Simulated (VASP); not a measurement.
# ZrS2 (P-3m1) in VASP: notebook

The runs below take ZrS2 through single point, with r2SCAN, HSE06.

Program: VASP 6.6.1. These are calculated values, not measurements. Logs are shortened: lines on timing, memory, paths and dates and some standing lists are left out, and cuts for length are marked.

## 1. The cell of the first run

It takes space group P-3m1 (No. 164, trigonal). Conventional cell: a = 3.674 Å, b = 3.674 Å, c = 5.974 Å, α = 90.00°, β = 90.00°, γ = 120.00°. Within 3.4 Å of Zr (site symmetry -3m) lie 6 S at 2.57 Å. S (site symmetry 3m) has 3 Zr at 2.57 Å within 3.4 Å.

## 2. Single point, r2SCAN, non-collinear spin, zero start, spin-orbit coupling (uniaxial z strain +2.0%)

POSCAR

```
ZrS2
1.0
    3.6743990850      0.0000000000      0.0000000000
   -1.8371995425      3.1821229513      0.0000000000
    0.0000000000      0.0000000000      5.9739933996
Zr S
1 2
Direct
    0.0000000000      0.0000000000      0.0000000000
    0.3333333333      0.6666666667      0.2419409647
    0.6666666667      0.3333333333      0.7580590353
```

INCAR.step1

```
SYSTEM = ZrS2
  ALGO = Normal
  EDIFF = 1E-5
  ENCUT = 550
  GGA = PE
  GGA_COMPAT = .FALSE.
  ISMEAR = -1
  LASPH = .TRUE.
  LCHARG = .FALSE.
  LMAXMIX = 4
  LREAL = .FALSE.
  LSORBIT = .TRUE.
  LWAVE = .TRUE.
  MAGMOM = 0 0 0 0 0 0 0 0 0
  NBANDS = 37
  NELM = 200
  PREC = Accurate
  SIGMA = 0.02
```

INCAR.step2

```
SYSTEM = ZrS2
  ALGO = Normal
  EDIFF = 1E-6
  ENCUT = 550
  GGA_COMPAT = .FALSE.
  ISIF = 2
  ISMEAR = -1
  ISTART = 1
  LASPH = .TRUE.
  LCHARG = .FALSE.
  LMAXMIX = 4
  LMIXTAU = .TRUE.
  LORBIT = 11
  LORBMOM = .TRUE.
  LREAL = .FALSE.
  LSORBIT = .TRUE.
  LWAVE = .FALSE.
  MAGMOM = 0 0 0 0 0 0 0 0 0
  METAGGA = R2SCAN
  NBANDS = 37
  NELM = 200
  PREC = Accurate
  SIGMA = 0.02
```

KPOINTS

```
k-points
0
G
  12 12 4
  0 0 0
```

Potentials or basis: VASP PAW PBE potentials, release 64 (Zr_sv, S).

The run is started by

```sh
$ cat potpaw_PBE.64/Zr_sv/POTCAR potpaw_PBE.64/S/POTCAR > POTCAR
$ cp INCAR.step1 INCAR
$ mpirun -np 1 vasp_ncl > vasp.out
$ cp INCAR.step2 INCAR
$ mpirun -np 1 vasp_ncl > vasp.out
```

OUTCAR:

```text
SYSTEM = ZrS2
   EDIFF = 1E-6
   ENCUT = 550
   ISIF = 2
   ISMEAR = -1
   ISTART = 1
   LASPH = .TRUE.
   LORBIT = 11
   LREAL = .FALSE.
   LSORBIT = .TRUE.
   METAGGA = R2SCAN
   NELM = 200
   PREC = Accurate

 ion  position               nearest neighbor table
   1  0.000  0.000  0.000-   2 2.57   3 2.57   3 2.57   2 2.57   3 2.57   2 2.57
   2  0.333  0.667  0.242-   1 2.57   1 2.57   1 2.57
   3  0.667  0.333  0.758-   1 2.57   1 2.57   1 2.57

  LATTYP: Found a hexagonal cell.
 ALAT       =     3.6743990850
 C/A-ratio  =     1.6258422837

  Lattice vectors:

 A1 = (   3.6743990850,   0.0000000000,   0.0000000000)
 A2 = (  -1.8371995425,   3.1821229513,   0.0000000000)
 A3 = (   0.0000000000,   0.0000000000,   5.9739933996)

Analysis of symmetry for initial positions (statically):
=====================================================================
 Subroutine PRICEL returns:
 Original cell was already a primitive cell.

 Routine SETGRP: Setting up the symmetry group for a
 hexagonal supercell.

 Subroutine GETGRP returns: Found 12 space group operations
 (whereof 12 operations were pure point group operations)
 out of a pool of 24 trial point group operations.

The static configuration has the point symmetry D_3d.

Analysis of symmetry for dynamics (positions and initial velocities):
=====================================================================
 Subroutine PRICEL returns:
 Original cell was already a primitive cell.

 Routine SETGRP: Setting up the symmetry group for a
 hexagonal supercell.

 Subroutine GETGRP returns: Found 12 space group operations
 (whereof 12 operations were pure point group operations)
 out of a pool of 24 trial point group operations.

The dynamic configuration has the point symmetry D_3d.

Analysis of structural, dynamic, and magnetic symmetry:
=====================================================================
 Subroutine PRICEL returns:
 Original cell was already a primitive cell.

 Routine SETGRP: Setting up the symmetry group for a
 hexagonal supercell.

 Subroutine GETGRP returns: Found 12 space group operations
 (whereof 12 operations were pure point group operations)
 out of a pool of 24 trial point group operations.

The overall configuration has the point symmetry D_3d.

 Subroutine INISYM returns: Found 12 space group operations
 (whereof 12 operations are pure point group operations),
 and found     1 'primitive' translations

----------------------------------------------------------------------------------------

                                     Primitive cell

  volume of cell :      69.8503

  direct lattice vectors                    reciprocal lattice vectors
     3.674399085  0.000000000  0.000000000     0.272153344  0.157127807  0.000000000
    -1.837199543  3.182122951  0.000000000     0.000000000  0.314255613  0.000000000
     0.000000000  0.000000000  5.973993400     0.000000000  0.000000000  0.167392217

  length of vectors
     3.674399085  3.674399085  5.973993400     0.314255613  0.314255613  0.167392217

  position of ions in fractional coordinates (direct lattice)
     0.000000000  0.000000000  0.000000000
     0.333333333  0.666666667  0.241940965
     0.666666667  0.333333333  0.758059035

  ion indices of the primitive-cell ions
   primitive index   ion index
                 1           1
                 2           2
                 3           3

----------------------------------------------------------------------------------------

 KPOINTS: k-points

Automatic generation of k-mesh.
 Grid dimensions read from file:
 generate k-points for:   12   12    4

 Generating k-lattice:

  Cartesian coordinates                     Fractional coordinates (reciprocal lattice)
     0.022679445  0.013093984  0.000000000     0.083333333  0.000000000  0.000000000
     0.000000000  0.026187968  0.000000000     0.000000000  0.083333333  0.000000000
     0.000000000  0.000000000  0.041848054     0.000000000  0.000000000  0.250000000

  Length of vectors
     0.026187968  0.026187968  0.041848054

  Shift w.r.t. Gamma in fractional coordinates (k-lattice)
     0.000000000  0.000000000  0.000000000

 Subroutine IBZKPT returns following result:
 ===========================================

 Found     69 irreducible k-points:

 Following reciprocal coordinates:
            Coordinates               Weight
  0.000000  0.000000  0.000000      1.000000
  0.083333  0.000000  0.000000      6.000000
  0.166667  0.000000  0.000000      6.000000
  0.250000  0.000000  0.000000      6.000000
  0.333333  0.000000  0.000000      6.000000
[... 48 lines left out ...]
   PSTRESS=    0.0 pullay stress
   NELECT =      24.0000    total number of electrons
   NUPDOWN=      -1.0000    fix difference up-down
   EMIN   =  10.00;   EMAX   =-10.00  energy-range for DOS
   EFERMI =   0.00;   METHOD = LEGACY
   ISMEAR =    -1;   SIGMA  =   0.02  broadening in eV -4-tet -1-fermi 0-gaus
   EFERMI_NEDOS =   21; number of points for ismear=-14 and -15
   IALGO  =     38    algorithm
   IMIX   =      4    mixing-type and parameters
     AMIX     =   0.40;   BMIX     =  1.00
     AMIX_MAG =   1.60;   BMIX_MAG =  1.00
  volume/ion in A,a.u.               =      23.28       157.12
  Fermi-wavevector in a.u.,A,eV,Ry     =   1.146628  2.166813 17.888341  1.314756
  Thomas-Fermi vector in A             =   2.283312
   LORBIT       =     11    0 simple, 1 ext, 2 COOP (PROOUT), +10 PAW based schemes
   METAGGA = R2SCAN    functional components
   LHFCALC =     F    Hartree Fock is set to
   AEXX    =    0.0000 exact exchange contribution
   IVDW    =     0    specifies the selected vdW correction
   LEPSILON=     F    determine dielectric tensor
   LRPA    =     F    only Hartree local field effects (RPA)
  energy-cutoff  :      550.00
  volume of cell :       69.85
 maximum number of plane-waves:      4134
   NGX = 15   NGY = 15   NGZ = 23

 number of electron      24.0000001 magnetization      -0.0000000      0.0000000      0.0000000

 number of electron      24.0000001 magnetization       0.0000000     -0.0000000     -0.0000000

 Free energy of the ion-electron system (eV)
  ---------------------------------------------------
  ext. energy  EPLUGINS =         0.00000000
  ---------------------------------------------------
  free energy    TOTEN  =       -44.22563584 eV

  energy without entropy =      -44.22563584  energy(sigma->0) =      -44.22563584

 E-fermi :   4.6128     XC(G=0):  -9.9706

 val. band max:        4.1472678852   @ k =   0.0833   0.0000   0.0000
 cond. band min:       5.4109855236   @ k =   0.5000   0.0000   0.5000
 fundamental gap:      1.2637176384
 Fermi energy:         4.6128445021

 k-point     1 :       0.0000    0.0000    0.0000
  band No.  band energies     occupation
      1     -46.5072      1.00000
      2     -46.5072      1.00000
      3     -24.9253      1.00000
      4     -24.9253      1.00000
      5     -23.2465      1.00000
      6     -23.2465      1.00000
[... 925 lines left out ...]
     35      11.8853      0.00000
     36      11.8853      0.00000

 [... further k-points ...]

 [bands above 36 left out]

------------------------ aborting loop because EDIFF is reached ----------------------------------------

  FORCE on cell =-STRESS in cart. coord.  units (eV):
  Direction    XX          YY          ZZ          XY          YZ          ZX
  --------------------------------------------------------------------------------------
  -------------------------------------------------------------------------------------
  Total        0.2880716      0.2880716      0.1081964     -0.0000000      0.0000000      0.0000000
  in kB        6.6075880      6.6075880      2.4817337     -0.0000000      0.0000000      0.0000000
  external PRESSURE =       5.2323032 kB  Pullay stress =       0.0000000 kB

 VOLUME and BASIS-vectors are now :
 -----------------------------------------------------------------------------
  energy-cutoff  :      550.00
  volume of cell :       69.85
      direct lattice vectors                 reciprocal lattice vectors
     3.674399085  0.000000000  0.000000000     0.272153344  0.157127807  0.000000000
    -1.837199543  3.182122951  0.000000000     0.000000000  0.314255613  0.000000000
     0.000000000  0.000000000  5.973993400     0.000000000  0.000000000  0.167392217

 POSITION                                       TOTAL-FORCE (eV/Angst)
 -----------------------------------------------------------------------------------
      0.00000      0.00000      0.00000         0.000000      0.000000      0.000000
     -0.00000      2.12142      1.44535        -0.000000      0.000000     -0.037107
      1.83720      1.06071      4.52864         0.000000     -0.000000      0.037107
 -----------------------------------------------------------------------------------
    total drift:                               -0.000000      0.000000      0.000000

  FREE ENERGIE OF THE ION-ELECTRON SYSTEM (eV)
  ---------------------------------------------------
  free  energy   TOTEN  =       -44.2256358361 eV

  energy  without entropy=      -44.2256358361  energy(sigma->0) =      -44.22563584

 orbital moment (x)

 # of ion     p       d       tot
 ----------------------------------------
  1         0.000   0.000   0.000
  2         0.000   0.000   0.000
  3         0.000   0.000   0.000
 ----------------------------------------
            0.000   0.000   0.000

 orbital moment (y)

 # of ion     p       d       tot
 ----------------------------------------
  1        -0.000   0.000  -0.000
  2        -0.000   0.000  -0.000
  3        -0.000   0.000  -0.000
 ----------------------------------------
           -0.000   0.000  -0.000

 orbital moment (z)

 # of ion     p       d       tot
 ----------------------------------------
  1         0.000   0.000   0.000
  2         0.000   0.000   0.000
  3         0.000   0.000   0.000
 ----------------------------------------
            0.000   0.000   0.000

 Spin-Orbit-Coupling matrix elements

 Ion:    1  E_soc:     -0.1308624
 l=   1
     0.0000000    -0.0212601    -0.0212875
    -0.0212601     0.0000000    -0.0212601
    -0.0212875    -0.0212601     0.0000000
 l=   2
     0.0000000    -0.0001253     0.0000000    -0.0001253    -0.0003925
    -0.0001253     0.0000000    -0.0002858    -0.0001583    -0.0001253
     0.0000000    -0.0002858     0.0000000    -0.0002858     0.0000000
    -0.0001253    -0.0001583    -0.0002858     0.0000000    -0.0001253
    -0.0003925    -0.0001253     0.0000000    -0.0001253     0.0000000
 l=   3
     0.0000000     0.0000000     0.0000000     0.0000000     0.0000000     0.0000000     0.0000000
     0.0000000     0.0000000     0.0000000     0.0000000     0.0000000     0.0000000     0.0000000
     0.0000000     0.0000000     0.0000000     0.0000000     0.0000000     0.0000000     0.0000000
     0.0000000     0.0000000     0.0000000     0.0000000     0.0000000     0.0000000     0.0000000
[... 29 lines left out ...]
 l=   2
     0.0000000     0.0000000     0.0000000     0.0000000     0.0000000
     0.0000000     0.0000000     0.0000000     0.0000000     0.0000000
     0.0000000     0.0000000     0.0000000     0.0000000     0.0000000
     0.0000000     0.0000000     0.0000000     0.0000000     0.0000000
     0.0000000     0.0000000     0.0000000     0.0000000     0.0000000
 l=   3
     0.0000000     0.0000000     0.0000000     0.0000000     0.0000000     0.0000000     0.0000000
     0.0000000     0.0000000     0.0000000     0.0000000     0.0000000     0.0000000     0.0000000
     0.0000000     0.0000000     0.0000000     0.0000000     0.0000000     0.0000000     0.0000000
     0.0000000     0.0000000     0.0000000     0.0000000     0.0000000     0.0000000     0.0000000
     0.0000000     0.0000000     0.0000000     0.0000000     0.0000000     0.0000000     0.0000000
     0.0000000     0.0000000     0.0000000     0.0000000     0.0000000     0.0000000     0.0000000
     0.0000000     0.0000000     0.0000000     0.0000000     0.0000000     0.0000000     0.0000000

 total charge

# of ion       s       p       d       tot
------------------------------------------
    1        2.166   6.025   1.376   9.566
    2        1.334   2.446   0.000   3.779
    3        1.334   2.446   0.000   3.779
--------------------------------------------------
tot          4.833  10.916   1.376  17.125

 magnetization (x)

# of ion       s       p       d       tot
------------------------------------------
    1        0.000  -0.000  -0.000  -0.000
    2        0.000   0.000   0.000   0.000
    3        0.000   0.000   0.000   0.000
--------------------------------------------------
tot          0.000  -0.000  -0.000   0.000

 magnetization (y)

# of ion       s       p       d       tot
------------------------------------------
    1        0.000   0.000  -0.000  -0.000
    2        0.000  -0.000   0.000  -0.000
    3        0.000   0.000   0.000   0.000
--------------------------------------------------
tot          0.000  -0.000  -0.000  -0.000

 magnetization (z)

# of ion       s       p       d       tot
------------------------------------------
    1        0.000   0.000  -0.000  -0.000
    2        0.000   0.000   0.000   0.000
    3        0.000   0.000   0.000   0.000
--------------------------------------------------
tot          0.000   0.000  -0.000  -0.000
```

It took 24 min on 1 thread of Oxide Virtual Turin-like, shared host; peak memory 0.55 GiB.

What came out:

- Free energy: -44.2256 eV
- Pressure: 0.5 GPa
- Largest force: 0.037 eV/Å
- Net moment: 0.00 μB per cell
- Valence electrons inside the program's atomic spheres: Zr 9.57; S 3.78

Forces in eV/Å, atoms in the order of the input:
```
Zr   0.000  0.000  0.000
S    0.000  0.000 -0.037
S    0.000  0.000  0.037
```

Stress tensor (GPa, compression positive):
```
0.66 0.00 0.00
0.00 0.66 0.00
0.00 0.00 0.25
```

Moments on the atoms (μB; x, y, z):
```
Zr  0.00 0.00 0.00
S   0.00 0.00 0.00
S   0.00 0.00 0.00
```

Caveat: the cell differs from its parent crystal (uniaxial z strain +2.0%); the PAW data sets were made with another functional, which shifts forces and pressure a little.

## 3. Single point, HSE06 (uniaxial z strain +4.0%)

POSCAR

```
ZrS2
1.0
    3.6743990850      0.0000000000      0.0000000000
   -1.8371995425      3.1821229513      0.0000000000
    0.0000000000      0.0000000000      6.0911305251
Zr S
1 2
Direct
    0.0000000000      0.0000000000      0.0000000000
    0.3333333333      0.6666666667      0.2375803192
    0.6666666667      0.3333333333      0.7624196808
```

INCAR.step1

```
PREC = Accurate
ENCUT = 400
EDIFF = 1E-5
ISMEAR = 0
SIGMA = 0.01
LREAL = F
LASPH = T
NELM = 120
ALGO = Normal
ISIF = 2
LWAVE = T
LCHARG = F
GGA = PE
NBANDS = 19
GGA_COMPAT = F
```

INCAR.step2

```
PREC = Accurate
ENCUT = 400
EDIFF = 1E-6
ISMEAR = 0
SIGMA = 0.01
LREAL = F
LASPH = T
NELM = 120
ALGO = Normal
ISIF = 2
LWAVE = F
LCHARG = F
GGA = PE
LHFCALC = T
HFSCREEN = 0.2079
PRECFOCK = Normal
ISTART = 1
NBANDS = 19
GGA_COMPAT = F
```

KPOINTS

```
regular mesh
0
Gamma
  6 6 4
```

Potentials or basis: VASP PAW PBE potentials, release 64 (Zr_sv, S).

The run is started by

```sh
$ cat potpaw_PBE.64/Zr_sv/POTCAR potpaw_PBE.64/S/POTCAR > POTCAR
$ cp INCAR.step1 INCAR
$ mpirun -np 1 vasp_std > vasp.out
$ cp INCAR.step2 INCAR
$ mpirun -np 1 vasp_std > vasp.out
```

It took 67 min on 1 thread of Oxide Virtual Turin-like, shared host; peak memory 0.25 GiB.

The run converged. Its results:

* Free energy: -25.4374 eV
* Pressure: -0.5 GPa
* Largest force: 0.188 eV/Å
* Band gap on the k mesh: 1.86 eV (least direct gap 2.58 eV)

Forces in eV/Å, atoms in the order of the input:
```
Zr   0.000  0.000  0.000
S    0.000  0.000 -0.188
S    0.000  0.000  0.188
```

Levels at points of the mesh, in eV from the valence-band top:
| k point | band 9 | band 10 | band 11 | band 12 | band 13 | band 14 | band 15 | band 16 |
| --- | --- | --- | --- | --- | --- | --- | --- | --- |
| (0.00, 0.00, 0.00) | -2.97 | -0.03 | 0.00 | 0.00 | 2.58 | 2.58 | 3.46 | 6.09 |
| (0.50, 0.00, 0.00) | -2.65 | -2.52 | -1.77 | -1.22 | 2.03 | 4.47 | 4.78 | 6.87 |
| (0.00, 0.00, 0.50) | -2.94 | -1.64 | -0.10 | -0.10 | 2.55 | 2.55 | 3.82 | 6.39 |
| (0.50, 0.00, 0.50) | -2.76 | -2.40 | -1.03 | -0.88 | 1.86 | 4.46 | 4.78 | 6.47 |

Caveat: the cell differs from its parent crystal (uniaxial z strain +4.0%); the PAW data sets were made with another functional, which shifts forces and pressure a little; this functional lacks dispersion, which binds layers or chains, so the pressure and a relaxed spacing across them are unreliable. A k mesh can miss the band edges.
